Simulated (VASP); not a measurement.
# LiCl (Fm-3m) in VASP: single point with LDA

Aim: the single point of LiCl with LDA.

All numbers are computed with VASP 6.6.1; they aren't measurements. Logs are shortened: lines on timing, memory, paths and dates and some standing lists are left out, and cuts for length are marked.

**1. The cell of the first run**

The structure is cubic, space group Fm-3m (No. 225). Conventional cell: a = 5.197 Å, b = 5.197 Å, c = 5.197 Å, α = 90.00°, β = 90.00°, γ = 90.00°. Within 3.4 Å of Li (site symmetry m-3m) lie 6 Cl at 2.60 Å. Within 3.4 Å of Cl (site symmetry m-3m) lie 6 Li at 2.60 Å.

**2. Single point, LDA**

Input file INCAR:

```
SYSTEM = LiCl
ALGO = Normal ; EDIFF = 1E-6
ENCUT = 750 ; GGA_COMPAT = .False.
ISIF = 2 ; ISMEAR = -1
LASPH = .True. ; LCHARG = .False.
LREAL = .False. ; LWAVE = .False.
NBANDS = 12 ; NELM = 120
PREC = Accurate ; SIGMA = 0.05
```

Input file KPOINTS:

```
k-points
0
Gamma
  7 7 7
  0 0 0
```

Input file POSCAR:

```
LiCl
1.0
    0.0000000000      2.5985208441      2.5985208441
    2.5985208441      0.0000000000      2.5985208441
    2.5985208441      2.5985208441      0.0000000000
Li Cl
1 1
Direct
    0.0000000000      0.0000000000      0.0000000000
    0.5000000000      0.5000000000      0.5000000000
```

Potentials or basis: VASP PAW LDA potentials, release 64 (Li_sv, Cl).

Command:

```console
$ cat potpaw_LDA.64/Li_sv/POTCAR potpaw_LDA.64/Cl/POTCAR > POTCAR
$ mpirun -np 1 vasp_std > vasp.out
```

OUTCAR:

```text
SYSTEM = LiCl
   EDIFF = 1E-6
   ENCUT = 750
   ISIF = 2
   ISMEAR = -1
   LASPH = .True.
   LREAL = .False.
   NELM = 120
   PREC = Accurate

 ion  position               nearest neighbor table
   1  0.000  0.000  0.000-   2 2.60   2 2.60   2 2.60   2 2.60   2 2.60   2 2.60
   2  0.500  0.500  0.500-   1 2.60   1 2.60   1 2.60   1 2.60   1 2.60   1 2.60

  LATTYP: Found a face centered cubic cell.
 ALAT       =     5.1970416882

  Lattice vectors:

 A1 = (   0.0000000000,   2.5985208441,   2.5985208441)
 A2 = (   2.5985208441,   0.0000000000,   2.5985208441)
 A3 = (   2.5985208441,   2.5985208441,   0.0000000000)

Analysis of symmetry for initial positions (statically):
=====================================================================
 Subroutine PRICEL returns:
 Original cell was already a primitive cell.

 Routine SETGRP: Setting up the symmetry group for a
 face centered cubic supercell.

 Subroutine GETGRP returns: Found 48 space group operations
 (whereof 48 operations were pure point group operations)
 out of a pool of 48 trial point group operations.

The static configuration has the point symmetry O_h .

Analysis of symmetry for dynamics (positions and initial velocities):
=====================================================================
 Subroutine PRICEL returns:
 Original cell was already a primitive cell.

 Routine SETGRP: Setting up the symmetry group for a
 face centered cubic supercell.

 Subroutine GETGRP returns: Found 48 space group operations
 (whereof 48 operations were pure point group operations)
 out of a pool of 48 trial point group operations.

The dynamic configuration has the point symmetry O_h .

 Subroutine INISYM returns: Found 48 space group operations
 (whereof 48 operations are pure point group operations),
 and found     1 'primitive' translations

----------------------------------------------------------------------------------------

                                     Primitive cell

  volume of cell :      35.0920

  direct lattice vectors                    reciprocal lattice vectors
     0.000000000  2.598520844  2.598520844    -0.192417160  0.192417160  0.192417160
     2.598520844  0.000000000  2.598520844     0.192417160 -0.192417160  0.192417160
     2.598520844  2.598520844  0.000000000     0.192417160  0.192417160 -0.192417160

  length of vectors
     3.674863420  3.674863420  3.674863420     0.333276297  0.333276297  0.333276297

  position of ions in fractional coordinates (direct lattice)
     0.000000000  0.000000000  0.000000000
     0.500000000  0.500000000  0.500000000

  ion indices of the primitive-cell ions
   primitive index   ion index
                 1           1
                 2           2

----------------------------------------------------------------------------------------

 KPOINTS: k-points

Automatic generation of k-mesh.
 Grid dimensions read from file:
 generate k-points for:    7    7    7

 Generating k-lattice:

  Cartesian coordinates                     Fractional coordinates (reciprocal lattice)
    -0.027488166  0.027488166  0.027488166     0.142857143  0.000000000  0.000000000
     0.027488166 -0.027488166  0.027488166     0.000000000  0.142857143  0.000000000
     0.027488166  0.027488166 -0.027488166     0.000000000  0.000000000  0.142857143

  Length of vectors
     0.047610900  0.047610900  0.047610900

  Shift w.r.t. Gamma in fractional coordinates (k-lattice)
     0.000000000  0.000000000  0.000000000

 Subroutine IBZKPT returns following result:
 ===========================================

 Found     20 irreducible k-points:

 Following reciprocal coordinates:
            Coordinates               Weight
  0.000000  0.000000  0.000000      1.000000
  0.142857  0.000000  0.000000      8.000000
  0.285714  0.000000  0.000000      8.000000
  0.428571  0.000000  0.000000      8.000000
  0.142857  0.142857  0.000000      6.000000
  0.285714  0.142857  0.000000     24.000000
[... 12 lines left out ...]
 -0.428571  0.428571  0.142857     24.000000
 -0.285714  0.428571  0.142857     24.000000
   k-points           NKPTS =     20   k-points in BZ     NKDIM =     20   number of bands    NBANDS=     12
   number of dos      NEDOS =    301   number of ions     NIONS =      2
   total plane-waves  NPLWV =  46656
   dimension x,y,z NGX =    36 NGY =   36 NGZ =   36
   dimension x,y,z NGXF=    72 NGYF=   72 NGZF=   72
   ions per type =               1   1
   NGX,Y,Z   is equivalent  to a cutoff of  16.29, 16.29, 16.29 a.u.
   NGXF,Y,Z  is equivalent  to a cutoff of  32.57, 32.57, 32.57 a.u.
 SYSTEM =  LiCl
   PREC   = accura    normal or accurate (medium, high low for compatibility)
   ISTART =      0    job   : 0-new  1-cont  2-samecut
   ICHARG =      2    charge: 1-file 2-atom 10-const
   ISPIN  =      1    spin polarized calculation?
   LNONCOLLINEAR =      F non collinear calculations
   LSORBIT =      F    spin-orbit coupling
   LASPH  =      T    aspherical Exc in radial PAW
   ENCUT  =  750.0 eV  55.12 Ry    7.42 a.u.   8.21  8.21  8.21*2*pi/ulx,y,z
   NELM   =    120;   NELMIN=  2; NELMDL= -5     # of ELM steps
   EDIFF  = 0.1E-05   stopping-criterion for ELM
   LREAL  =      F    real-space projection
   EDIFFG = 0.1E-04   stopping-criterion for IOM
   NSW    =      0    number of steps for IOM
   IBRION =     -1    ionic relax: 0-MD 1-quasi-New 2-CG
   NFREE  =      0    steps in history (QN), initial steepest desc. (CG)
   ISIF   =      2    stress and relaxation
   ISYM   =      2    0-nonsym 1-usesym 2-fastsym
   POTIM  = 0.5000    time-step for ionic-motion
   TEBEG  =    0.0;   TEEND  =   0.0 temperature during run
   PSTRESS=    0.0 pullay stress
   NELECT =      10.0000    total number of electrons
   NUPDOWN=      -1.0000    fix difference up-down
   EMIN   =  10.00;   EMAX   =-10.00  energy-range for DOS
   EFERMI =   0.00;   METHOD = LEGACY
   ISMEAR =    -1;   SIGMA  =   0.05  broadening in eV -4-tet -1-fermi 0-gaus
   EFERMI_NEDOS =   21; number of points for ismear=-14 and -15
   IALGO  =     38    algorithm
   IMIX   =      4    mixing-type and parameters
     AMIX     =   0.40;   BMIX     =  1.00
     AMIX_MAG =   1.60;   BMIX_MAG =  1.00
  volume/ion in A,a.u.               =      17.55       118.41
  Fermi-wavevector in a.u.,A,eV,Ry     =   1.077305  2.035811 15.790729  1.160586
  Thomas-Fermi vector in A             =   2.213213
   LORBIT       =      0    0 simple, 1 ext, 2 COOP (PROOUT), +10 PAW based schemes
   GGA     = CA    functional components
   LHFCALC =     F    Hartree Fock is set to
   AEXX    =    0.0000 exact exchange contribution
   IVDW    =     0    specifies the selected vdW correction
   LEPSILON=     F    determine dielectric tensor
   LRPA    =     F    only Hartree local field effects (RPA)
 non-spin polarized calculation
  energy-cutoff  :      750.00
  volume of cell :       35.09
 maximum number of plane-waves:      1652
 NGX is ok and might be reduce to    36

 number of electron      10.0000000 magnetization

 number of electron       9.9999998 magnetization

 Free energy of the ion-electron system (eV)
  ---------------------------------------------------
  ext. energy  EPLUGINS =         0.00000000
  ---------------------------------------------------
  free energy    TOTEN  =        -8.02817250 eV

  energy without entropy =       -8.02817250  energy(sigma->0) =       -8.02817250

 E-fermi :   1.2022     XC(G=0):  -8.9993

 val. band max:        0.1607442620   @ k =   0.0000   0.0000   0.0000
 cond. band min:       5.9391564328   @ k =   0.0000   0.0000   0.0000
 fundamental gap:      5.7784121708
 Fermi energy:         1.2021949830

 k-point     1 :       0.0000    0.0000    0.0000
  band No.  band energies     occupation
      1     -42.3637      2.00000
      2     -13.0316      2.00000
      3       0.1607      2.00000
      4       0.1607      2.00000
      5       0.1607      2.00000
      6       5.9392      0.00000
      7      11.8567      0.00000
      8      11.8567      0.00000
      9      11.8567      0.00000
     10      14.0461      0.00000
     11      14.0461      0.00000
     12      14.0461      0.00000

 k-point     2 :       0.1429    0.0000    0.0000
  band No.  band energies     occupation
      1     -42.3631      2.00000
      2     -12.9392      2.00000
      3      -0.4958      2.00000
      4       0.1108      2.00000
      5       0.1108      2.00000
      6       6.5106      0.00000
      7      10.8691      0.00000
      8      11.5511      0.00000
      9      11.5511      0.00000
     10      12.9524      0.00000
     11      12.9524      0.00000
     12      14.6094      0.00000

 k-point     3 :       0.2857    0.0000    0.0000
  band No.  band energies     occupation
      1     -42.3620      2.00000
      2     -12.7179      2.00000
      3      -1.6744      2.00000
      4       0.0059      2.00000
      5       0.0059      2.00000
      6       6.8831      0.00000
      7      10.2202      0.00000
      8      10.2202      0.00000
      9      10.9058      0.00000
     10      14.2771      0.00000
     11      14.2771      0.00000
     12      15.2649      0.00000
[... 226 lines left out ...]
 k-point    19 :      -0.4286    0.4286    0.1429
  band No.  band energies     occupation
      1     -42.3604      2.00000
      2     -12.3066      2.00000
      3      -2.3195      2.00000
      4      -1.2688      2.00000
      5      -0.8035      2.00000
      6       8.3816      0.00000
      7       9.0733      0.00000
      8      10.4937      0.00000
      9      11.9052      0.00000
     10      14.0245      0.00000
     11      17.2996      0.00000
     12      18.6235      0.00000

 k-point    20 :      -0.2857    0.4286    0.1429
  band No.  band energies     occupation
      1     -42.3603      2.00000
      2     -12.2905      2.00000
      3      -2.0237      2.00000
      4      -1.7780      2.00000
      5      -0.7363      2.00000
      6       8.6343      0.00000
      7       9.8943      0.00000
      8      10.5509      0.00000
      9      10.5919      0.00000
     10      14.6798      0.00000
     11      15.9168      0.00000
     12      18.5905      0.00000

------------------------ aborting loop because EDIFF is reached ----------------------------------------

  FORCE on cell =-STRESS in cart. coord.  units (eV):
  Direction    XX          YY          ZZ          XY          YZ          ZX
  --------------------------------------------------------------------------------------
  -------------------------------------------------------------------------------------
  Total       -0.9238192     -0.9238192     -0.9238192      0.0000000     -0.0000000      0.0000000
  in kB      -42.1782890    -42.1782890    -42.1782890      0.0000000     -0.0000000      0.0000000
  external PRESSURE =     -42.1782890 kB  Pullay stress =       0.0000000 kB

 VOLUME and BASIS-vectors are now :
 -----------------------------------------------------------------------------
  energy-cutoff  :      750.00
  volume of cell :       35.09
      direct lattice vectors                 reciprocal lattice vectors
     0.000000000  2.598520844  2.598520844    -0.192417160  0.192417160  0.192417160
     2.598520844  0.000000000  2.598520844     0.192417160 -0.192417160  0.192417160
     2.598520844  2.598520844  0.000000000     0.192417160  0.192417160 -0.192417160

 POSITION                                       TOTAL-FORCE (eV/Angst)
 -----------------------------------------------------------------------------------
      0.00000      0.00000      0.00000         0.000000      0.000000      0.000000
      2.59852      2.59852      2.59852         0.000000     -0.000000     -0.000000
 -----------------------------------------------------------------------------------
    total drift:                                0.000000      0.000000      0.000000

  FREE ENERGIE OF THE ION-ELECTRON SYSTEM (eV)
  ---------------------------------------------------
  free  energy   TOTEN  =        -8.0281724953 eV

  energy  without entropy=       -8.0281724952  energy(sigma->0) =       -8.02817250
```

Run time: 12 s. Hardware: 1 thread of Intel Xeon 8481C, shared host; peak memory 0.17 GiB.

What came out:

```yaml
Free_energy: -8.0282 eV
Pressure: -4.2 GPa
Band_gap_on_the_k_mesh: 5.78 eV
```

Caveat: the cell stands under tension. As with any semilocal functional, this LDA gap is likely too small.
